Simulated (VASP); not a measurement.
# Er4Br (I4/mmm) in VASP: notebook

Er4Br is run at these levels: PBE; tasks: single point, relaxation of cell and atoms.

All numbers are computed with VASP 6.6.1; they aren't measurements. Logs are shortened: lines on timing, memory, paths and dates and some standing lists are left out, and cuts for length are marked.

## Step 1: The cell of the first run

It takes space group I4/mmm (No. 139, tetragonal). The conventional cell has a = 5.613 Å, b = 5.613 Å, c = 9.371 Å, α = 90.00°, β = 90.00°, γ = 90.00°. Within 3.7 Å of Er (site symmetry mmm) lie 2 Br at 2.81 Å and 4 Er at 3.40 Å. Within 3.6 Å of Er (site symmetry 4mm) lie 1 Br at 2.77 Å and 4 Er at 3.40 Å. Within 3.6 Å of Br (site symmetry 4/mmm) lie 6 Er at 2.77 to 2.81 Å.

The cell was generated, and may not be a known phase.

## Step 2: Single point, PBE

INCAR

```
ALGO = Normal ; EDIFF = 1E-6
ENCUT = 500 ; GGA = PE
GGA_COMPAT = False ; ISIF = 2
ISMEAR = 0 ; LASPH = True
LCHARG = False ; LMAXMIX = 6
LREAL = False ; LWAVE = False
NBANDS = 30 ; NELM = 200
PREC = Accurate ; SIGMA = 0.1
```

KPOINTS

```
k-points
0
Gamma
  8 8 8
```

POSCAR

```
Er4Br
1.0
   -2.8062998686      2.8062998686      4.6853279988
    2.8062998686     -2.8062998686      4.6853279988
    2.8062998686      2.8062998686     -4.6853279988
Er Br
4 1
Direct
    0.5000000000      0.0000000000      0.5000000000
    0.0000000000      0.5000000000      0.5000000000
    0.2047475638      0.2047475638      0.0000000000
    0.7952524362      0.7952524362      0.0000000000
    0.5000000000      0.5000000000      0.0000000000
```

Potentials or basis: VASP PAW PBE potentials, release 64 (Er_3, Br), 4f in core.

Launch:

```bash
$ cat potpaw_PBE.64/Er_3/POTCAR potpaw_PBE.64/Br/POTCAR > POTCAR
$ mpirun -np 1 vasp_std > vasp.out
```

OUTCAR:

```text
EDIFF = 1E-6
   ENCUT = 500
   GGA = PE
   ISIF = 2
   ISMEAR = 0
   LASPH = True
   LREAL = False
   NELM = 200
   PREC = Accurate

 ion  position               nearest neighbor table
   1  0.500  0.000  0.500-   5 2.81   5 2.81   3 3.40   3 3.40   4 3.40   4 3.40
   2  0.000  0.500  0.500-   5 2.81   5 2.81   3 3.40   3 3.40   4 3.40   4 3.40
   3  0.205  0.205  0.000-   5 2.77   2 3.40   1 3.40   2 3.40   1 3.40
   4  0.795  0.795  0.000-   5 2.77   2 3.40   1 3.40   1 3.40   2 3.40
   5  0.500  0.500  0.000-   3 2.77   4 2.77   1 2.81   2 2.81   1 2.81   2 2.81

  LATTYP: Found a body centered tetragonal cell.
 ALAT       =     5.6125997372
 C/A-ratio  =     1.6695749628

  Lattice vectors:

 A1 = (  -2.8062998686,   2.8062998686,   4.6853279988)
 A2 = (   2.8062998686,  -2.8062998686,   4.6853279988)
 A3 = (   2.8062998686,   2.8062998686,  -4.6853279988)

Analysis of symmetry for initial positions (statically):
=====================================================================
 Subroutine PRICEL returns:
 Original cell was already a primitive cell.

 Routine SETGRP: Setting up the symmetry group for a
 body centered tetragonal supercell.

 Subroutine GETGRP returns: Found 16 space group operations
 (whereof 16 operations were pure point group operations)
 out of a pool of 16 trial point group operations.

The static configuration has the point symmetry D_4h.

Analysis of symmetry for dynamics (positions and initial velocities):
=====================================================================
 Subroutine PRICEL returns:
 Original cell was already a primitive cell.

 Routine SETGRP: Setting up the symmetry group for a
 body centered tetragonal supercell.

 Subroutine GETGRP returns: Found 16 space group operations
 (whereof 16 operations were pure point group operations)
 out of a pool of 16 trial point group operations.

The dynamic configuration has the point symmetry D_4h.

 Subroutine INISYM returns: Found 16 space group operations
 (whereof 16 operations are pure point group operations),
 and found     1 'primitive' translations

----------------------------------------------------------------------------------------

                                     Primitive cell

  volume of cell :     147.5938

  direct lattice vectors                    reciprocal lattice vectors
    -2.806299869  2.806299869  4.685327999     0.000000000  0.178170553  0.106716115
     2.806299869 -2.806299869  4.685327999     0.178170553  0.000000000  0.106716115
     2.806299869  2.806299869 -4.685327999     0.178170553  0.178170553  0.000000000

  length of vectors
     6.140271685  6.140271685  6.140271685     0.207685038  0.207685038  0.251971213

  position of ions in fractional coordinates (direct lattice)
     0.500000000  0.000000000  0.500000000
     0.000000000  0.500000000  0.500000000
     0.204747564  0.204747564  0.000000000
     0.795252436  0.795252436  0.000000000
     0.500000000  0.500000000  0.000000000

  ion indices of the primitive-cell ions
   primitive index   ion index
                 1           1
                 2           2
                 3           3
                 4           4
                 5           5

----------------------------------------------------------------------------------------

 KPOINTS: k-points

Automatic generation of k-mesh.
 Grid dimensions read from file:
 generate k-points for:    8    8    8

 Generating k-lattice:

  Cartesian coordinates                     Fractional coordinates (reciprocal lattice)
     0.000000000  0.022271319  0.013339514     0.125000000  0.000000000 -0.000000000
     0.022271319  0.000000000  0.013339514     0.000000000  0.125000000 -0.000000000
     0.022271319  0.022271319  0.000000000     0.000000000  0.000000000  0.125000000

  Length of vectors
     0.025960630  0.025960630  0.031496402

  Shift w.r.t. Gamma in fractional coordinates (k-lattice)
     0.000000000  0.000000000  0.000000000

 Subroutine IBZKPT returns following result:
 ===========================================

 Found     59 irreducible k-points:

 Following reciprocal coordinates:
            Coordinates               Weight
  0.000000  0.000000  0.000000      1.000000
  0.125000 -0.000000  0.000000      8.000000
  0.250000 -0.000000  0.000000      8.000000
  0.375000 -0.000000  0.000000      8.000000
  0.500000 -0.000000  0.000000      4.000000
  0.125000  0.125000  0.000000      8.000000
[... 16 lines left out ...]
  0.250000  0.125000  0.125000     16.000000
  0.375000  0.125000  0.125000      8.000000
 [... further k-points ...]
   k-points           NKPTS =     59   k-points in BZ     NKDIM =     59   number of bands    NBANDS=     30
   number of dos      NEDOS =    301   number of ions     NIONS =      5
   total plane-waves  NPLWV = 110592
   dimension x,y,z NGX =    48 NGY =   48 NGZ =   48
   dimension x,y,z NGXF=    96 NGYF=   96 NGZF=   96
   ions per type =               4   1
   NGX,Y,Z   is equivalent  to a cutoff of  13.00, 13.00, 13.00 a.u.
   NGXF,Y,Z  is equivalent  to a cutoff of  25.99, 25.99, 25.99 a.u.
 SYSTEM =  unknown system
   PREC   = accura    normal or accurate (medium, high low for compatibility)
   ISTART =      0    job   : 0-new  1-cont  2-samecut
   ICHARG =      2    charge: 1-file 2-atom 10-const
   ISPIN  =      1    spin polarized calculation?
   LNONCOLLINEAR =      F non collinear calculations
   LSORBIT =      F    spin-orbit coupling
   LASPH  =      T    aspherical Exc in radial PAW
   ENCUT  =  500.0 eV  36.75 Ry    6.06 a.u.  11.20 11.20 11.20*2*pi/ulx,y,z
   NELM   =    200;   NELMIN=  2; NELMDL= -5     # of ELM steps
   EDIFF  = 0.1E-05   stopping-criterion for ELM
   LREAL  =      F    real-space projection
   EDIFFG = 0.1E-04   stopping-criterion for IOM
   NSW    =      0    number of steps for IOM
   IBRION =     -1    ionic relax: 0-MD 1-quasi-New 2-CG
   NFREE  =      0    steps in history (QN), initial steepest desc. (CG)
   ISIF   =      2    stress and relaxation
   ISYM   =      2    0-nonsym 1-usesym 2-fastsym
   POTIM  = 0.5000    time-step for ionic-motion
   TEBEG  =    0.0;   TEEND  =   0.0 temperature during run
   PSTRESS=    0.0 pullay stress
   NELECT =      43.0000    total number of electrons
   NUPDOWN=      -1.0000    fix difference up-down
   EMIN   =  10.00;   EMAX   =-10.00  energy-range for DOS
   EFERMI =   0.00;   METHOD = LEGACY
   ISMEAR =     0;   SIGMA  =   0.10  broadening in eV -4-tet -1-fermi 0-gaus
   EFERMI_NEDOS =   21; number of points for ismear=-14 and -15
   IALGO  =     38    algorithm
   IMIX   =      4    mixing-type and parameters
     AMIX     =   0.40;   BMIX     =  1.00
     AMIX_MAG =   1.60;   BMIX_MAG =  1.00
  volume/ion in A,a.u.               =      29.52       199.20
  Fermi-wavevector in a.u.,A,eV,Ry     =   1.085280  2.050881 16.025372  1.177832
  Thomas-Fermi vector in A             =   2.221389
   LORBIT       =      0    0 simple, 1 ext, 2 COOP (PROOUT), +10 PAW based schemes
   GGA     = PE    functional components
   LHFCALC =     F    Hartree Fock is set to
   AEXX    =    0.0000 exact exchange contribution
   IVDW    =     0    specifies the selected vdW correction
   LEPSILON=     F    determine dielectric tensor
   LRPA    =     F    only Hartree local field effects (RPA)
 non-spin polarized calculation
 Gauss-broadening in eV      SIGMA  =   0.10
  energy-cutoff  :      500.00
  volume of cell :      147.59
 maximum number of plane-waves:      3770
 NGX is ok and might be reduce to    48

 number of electron      42.9999999 magnetization

 Free energy of the ion-electron system (eV)
  ---------------------------------------------------
  ext. energy  EPLUGINS =         0.00000000
  ---------------------------------------------------
  free energy    TOTEN  =       -20.83517283 eV

  energy without entropy =      -20.80113815  energy(sigma->0) =      -20.81815549

 E-fermi :   3.2764     XC(G=0):  -9.7678

 val. band max:        3.2749039022   @ k =  -0.3750   0.3750   0.0000
 cond. band min:       3.2833780432   @ k =   0.3750   0.3750   0.0000
 fundamental gap:      0.0084741411
 Fermi energy:         3.2764039462

 k-point     1 :       0.0000    0.0000    0.0000
  band No.  band energies     occupation
      1     -21.6434      2.00000
      2     -21.6293      2.00000
      3     -21.6236      2.00000
      4     -21.6236      2.00000
      5     -21.5702      2.00000
      6     -21.5702      2.00000
[... 22 lines left out ...]
     29       5.7555      0.00000
     30       6.3149      0.00000

 k-point     2 :       0.1250   -0.0000    0.0000
  band No.  band energies     occupation
      1     -21.6697      2.00000
      2     -21.6442      2.00000
      3     -21.6294      2.00000
      4     -21.5941      2.00000
      5     -21.5717      2.00000
      6     -21.5683      2.00000
[... 22 lines left out ...]
     29       6.0416      0.00000
     30       6.3881      0.00000

 k-point     3 :       0.2500   -0.0000    0.0000
  band No.  band energies     occupation
      1     -21.6987      2.00000
      2     -21.6529      2.00000
      3     -21.6386      2.00000
      4     -21.5949      2.00000
      5     -21.5716      2.00000
      6     -21.5524      2.00000
[... 22 lines left out ...]
     29       6.2598      0.00000
     30       6.4732      0.00000

 k-point     4 :       0.3750   -0.0000    0.0000
  band No.  band energies     occupation
      1     -21.7001      2.00000
      2     -21.6659      2.00000
      3     -21.6443      2.00000
      4     -21.6086      2.00000
      5     -21.5779      2.00000
      6     -21.5558      2.00000
[... 616 lines left out ...]
     29       6.5601      0.00000
     30       6.5849      0.00000

 k-point    23 :       0.2500    0.1250    0.1250
  band No.  band energies     occupation
      1     -21.7470      2.00000
      2     -21.6928      2.00000
      3     -21.6482      2.00000
      4     -21.5912      2.00000
      5     -21.5747      2.00000
      6     -21.5366      2.00000
[... 22 lines left out ...]
     29       6.5991      0.00000
     30       6.7786      0.00000

 k-point    24 :       0.3750    0.1250    0.1250
  band No.  band energies     occupation
      1     -21.7308      2.00000
      2     -21.7188      2.00000
      3     -21.6382      2.00000
      4     -21.6218      2.00000
      5     -21.5751      2.00000
      6     -21.5233      2.00000
[... 22 lines left out ...]
     29       6.8029      0.00000
     30       7.0260      0.00000

 [... further k-points ...]

------------------------ aborting loop because EDIFF is reached ----------------------------------------

  FORCE on cell =-STRESS in cart. coord.  units (eV):
  Direction    XX          YY          ZZ          XY          YZ          ZX
  --------------------------------------------------------------------------------------
  -------------------------------------------------------------------------------------
  Total        0.2651911      0.2651911      0.3184245      0.0000000      0.0000000      0.0000000
  in kB        2.8787326      2.8787326      3.4565981      0.0000000      0.0000000      0.0000000
  external PRESSURE =       3.0713544 kB  Pullay stress =       0.0000000 kB

 VOLUME and BASIS-vectors are now :
 -----------------------------------------------------------------------------
  energy-cutoff  :      500.00
  volume of cell :      147.59
      direct lattice vectors                 reciprocal lattice vectors
    -2.806299869  2.806299869  4.685327999     0.000000000  0.178170553  0.106716115
     2.806299869 -2.806299869  4.685327999     0.178170553  0.000000000  0.106716115
     2.806299869  2.806299869 -4.685327999     0.178170553  0.178170553  0.000000000

 POSITION                                       TOTAL-FORCE (eV/Angst)
 -----------------------------------------------------------------------------------
      0.00000      2.80630      0.00000        -0.000000     -0.000000     -0.000000
      2.80630      0.00000      0.00000        -0.000000     -0.000000      0.000000
      0.00000      0.00000      1.91862         0.000000      0.000000      0.012563
      0.00000      0.00000      7.45204        -0.000000     -0.000000     -0.012563
      0.00000      0.00000      4.68533        -0.000000     -0.000000      0.000000
 -----------------------------------------------------------------------------------
    total drift:                               -0.000000      0.000000      0.000000

  FREE ENERGIE OF THE ION-ELECTRON SYSTEM (eV)
  ---------------------------------------------------
  free  energy   TOTEN  =       -20.8351728346 eV

  energy  without entropy=      -20.8011381505  energy(sigma->0) =      -20.81815549
```

Run time: 5.4 min. Hardware: 1 thread of Intel Xeon Platinum 8259CL at 2.50GHz (Skylake/Cascade Lake), shared host; peak memory 0.45 GiB.

Results:

```
Free energy            : -20.8352 eV
Pressure               : 0.3 GPa
Largest force          : 0.013 eV/Å
Band gap on the k mesh : zero (an odd number of electrons rules out a gap without spin polarisation)
```

Forces in eV/Å, atoms in the order of the input:
```
Er   0.000  0.000  0.000
Er   0.000  0.000  0.000
Er   0.000  0.000  0.013
Er   0.000  0.000 -0.013
Br   0.000  0.000  0.000
```

Caveat: spin-orbit coupling is left out, which moves the levels of the heavy elements; the 4f electrons are frozen in the core, so they carry no moment and show no levels; the run has no spin polarisation. Spin polarisation is off, so any magnetic state and its effect on volume and gap are missing.

## Step 3: Relaxation of cell and atoms, PBE

This run uses another cell than the first one, of 29.66 Å³/atom.

INCAR

```
SYSTEM = Er4Br
ALGO = Normal
EDIFF = 1E-7
EDIFFG = -0.08
ENCUT = 500
GGA = PE
GGA_COMPAT = .False.
IBRION = 2
ISIF = 3
ISMEAR = 0
LASPH = .True.
LCHARG = .False.
LMAXMIX = 6
LREAL = .False.
LWAVE = .False.
NELM = 200
NELMIN = 4
NSW = 36
PREC = Accurate
SIGMA = 0.2
```

KPOINTS

```
k-points
0
Gamma
  5 5 5
  0 0 0
```

POSCAR

```
Er4Br
1.0
   -2.4057702400      2.4057702400      6.4050625400
    2.4057702400     -2.4057702400      6.4050625400
    2.4057702400      2.4057702400     -6.4050625400
Er Br
4 1
Direct
    0.6120349200      0.6120349200      0.0000000000
    0.7500000000      0.2500000000      0.5000000000
    0.2500000000      0.7500000000      0.5000000000
    0.3879650800      0.3879650800      0.0000000000
    0.0000000000      0.0000000000      0.0000000000
```

Potentials or basis: VASP PAW PBE potentials, release 64 (Er_3, Br), 4f in core.

Launch:

```bash
$ cat potpaw_PBE.64/Er_3/POTCAR potpaw_PBE.64/Br/POTCAR > POTCAR
$ mpirun -np 1 vasp_std > vasp.out
```

It took 59 min on 1 thread of Intel Xeon Platinum 8259CL at 2.50GHz (Skylake/Cascade Lake), shared host; peak memory 0.48 GiB.

The run converged. Its results:

```
Free energy                           : -18.8043 eV
Relaxed volume                        : 32.69 Å³/atom
Relaxed cell                          : a = 9.759 Å, b = 9.759 Å, c = 9.759 Å, α = 155.19°, β = 155.19°, γ = 35.37°
Space group after relaxing (to 0.1 Å) : I4/mmm (No. 139)
Energy gained by relaxing             : 766.1 meV/atom
Ionic steps                           : 12
Pressure after relaxing               : 0.0 GPa
Largest force after relaxing          : 0.052 eV/Å
Band gap on the k mesh                : zero (an odd number of electrons rules out a gap without spin polarisation)
```

Forces on the atoms (eV/Å):
```
Er   0.000  0.000  0.052
Er   0.000  0.000  0.000
Er   0.000  0.000  0.000
Er   0.000  0.000 -0.052
Br   0.000  0.000  0.000
```

Stress tensor (GPa, compression positive):
```
-0.13  0.00  0.00
 0.00 -0.13  0.00
 0.00  0.00  0.23
```

The path:
```tsv
step	energy change (eV)	largest force (eV/Å)	pressure (GPa)	volume (Å³)
1	0.0000	1.5645	7.19	148.28
2	-1.4332	0.7924	0.96	178.32
3	-1.7159	0.0702	-2.30	204.35
4	-2.5876	0.2874	-3.20	201.60
5	-2.8046	0.8235	-2.48	178.92
6	-3.2410	0.6574	-4.04	195.00
7	-3.7925	0.2547	0.97	157.08
8	-3.8084	0.3158	0.02	161.52
9	-3.8083	0.3238	-0.11	162.16
10	-3.8196	0.2100	0.00	162.32
11	-3.8234	0.0933	0.11	162.47
12	-3.8304	0.0518	-0.01	163.45
```

Final structure:
```cif
data_structure
_symmetry_space_group_name_H-M 'P 1'
_symmetry_Int_Tables_number 1
_cell_length_a 9.7591
_cell_length_b 9.7591
_cell_length_c 9.7591
_cell_angle_alpha 155.191
_cell_angle_beta 155.191
_cell_angle_gamma 35.371
_cell_volume 163.45
loop_
_atom_site_label
_atom_site_type_symbol
_atom_site_fract_x
_atom_site_fract_y
_atom_site_fract_z
_atom_site_occupancy
Er1 Er 0.60179 0.60179 0.00000 1
Er2 Er 0.75000 0.25000 0.50000 1
Er3 Er 0.25000 0.75000 0.50000 1
Er4 Er 0.39821 0.39821 0.00000 1
Br1 Br 0.00000 0.00000 0.00000 1
```

Levels at points of the mesh, in eV from the Fermi level:
| k point | band 20 | band 21 | band 22 | band 23 | band 24 | band 25 |
| --- | --- | --- | --- | --- | --- | --- |
| (0.00, 0.00, 0.00) | -0.88 | -0.44 | -0.33 | -0.10 | -0.07 | 0.15 |

Caveat: the highest band is partly filled, so the run has too few bands; a cell axis changed by over 15 % at a fixed basis, so the end point is rough; spin-orbit coupling is left out, which moves the levels of the heavy elements; the 4f electrons are frozen in the core, so they carry no moment and show no levels; the run has no spin polarisation; the relaxation stopped at a loose force limit of 0.08 eV/Å, so its end isn't a converged minimum. Spin polarisation is off, so any magnetic state and its effect on volume and gap are missing.

The gap in the log of VASP goes by the Fermi energy; the results here count the filled bands.